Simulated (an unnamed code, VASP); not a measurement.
**Two plane-wave programs on K3LuN2**

The input INCAR:

```
ALGO = Normal
EDIFF = 1E-7
EDIFFG = -0.04
ENCUT = 1330
GGA = PE
GGA_COMPAT = F
IBRION = 2
ISIF = 3
ISMEAR = 0
LASPH = T
LCHARG = F
LREAL = F
LWAVE = F
NELM = 120
NELMIN = 4
NSW = 90
PREC = Accurate
SIGMA = 0.1
```

KPOINTS

```
k-points
0
Gamma
  3 3 4
```

Contents of POSCAR:

```
K3LuN2
1.0
    6.0726874500      0.0000000000      0.0000000000
   -3.0363437200      5.2591016000      0.0000000000
    0.0000000000      0.0000000000      5.7223188300
K Lu N
3 1 2
Direct
    0.5000000000      0.0000000000      0.5000000000
    0.0000000000      0.5000000000      0.5000000000
    0.5000000000      0.5000000000      0.5000000000
    0.0000000000      0.0000000000      0.0000000000
    0.0000000000      0.0000000000      0.6505019100
    0.0000000000      0.0000000000      0.3494980900
```

Input for the unnamed code:

```yaml
crystal:
  lattice:
    - [6.07268745, 0.0, 0.0]
    - [-3.03634372, 5.2591016, 0.0]
    - [0.0, 0.0, 5.72231883]
  atoms:
    - { symbol: K, position: [0.5, 0.0, 0.5] }
    - { symbol: K, position: [0.0, 0.5, 0.5] }
    - { symbol: K, position: [0.5, 0.5, 0.5] }
    - { symbol: Lu, position: [0.0, 0.0, 0.0] }
    - { symbol: "N", position: [0.0, 0.0, 0.65050191] }
    - { symbol: "N", position: [0.0, 0.0, 0.34949809] }
basis:
  ecutwfc: 420
kpoints:
  mp_grid: { grid: [3, 3, 4] }
hamiltonian:
  xc: pbe
scf:
  occupations: { method: gaussian, width: 0.1 }
  lower_state_search: "off"
output:
  forces: true
  stress: true
  eigenvalues: true
relax:
  adjacent_minimum: "off"
  f_tol: 0.04
  max_steps: 70
  cell: { stress_tol: 0.4 }
```

Alike in both runs: task relaxation of cell and atoms; functional PBE; k mesh 3 × 3 × 4; occupations gaussian, width 0.1 eV; no spin polarisation.

```csv
,VASP,unnamed code
version,VASP 6.6.1,unnamed code
potentials or method,"VASP PAW PBE potentials, release 64 (K_sv, Lu, N_h)","scalar-relativistic, plane waves, PAW"
plane-wave cutoff (eV),1330,420
valence electrons in the cell,62,62
```

VASP gave:

```
gap on the k mesh at the Fermi level, each at its own relaxed structure (eV)  : none
relaxed volume (Å³/atom)                                                      : 40.70
relaxed length of the cell vector where the two differ most in proportion (Å) : 7.207
```

Q: Estimate the unnamed code's values.

A: gap on the k mesh at the Fermi level, each at its own relaxed structure (eV): none; relaxed volume (Å³/atom): 39.35; relaxed length of the cell vector where the two differ most in proportion (Å): 7.091.

A gap of «none» marks a metal or a gap that the smearing closes.

The k mesh is coarse, so the values compare programs but aren't converged. Spin-orbit coupling is off throughout. Noted on VASP's run: the volume moved by over 15 %.

How long it took:

- unnamed code: 37 s of wall time on 1 thread of an Intel Xeon 6975P-C (Granite Rapids), started by `dft run input.yaml --threads 1 --pin off --max-ram 2560MiB --backend cpu --events-out ev --progress --plain --runs-dir out`.

Each run was timed once on a host shared with other jobs, which can slow it. The unnamed code's time covers its whole relaxation, of 14 steps. The unnamed code was a development build. These times show the scale of the cost.
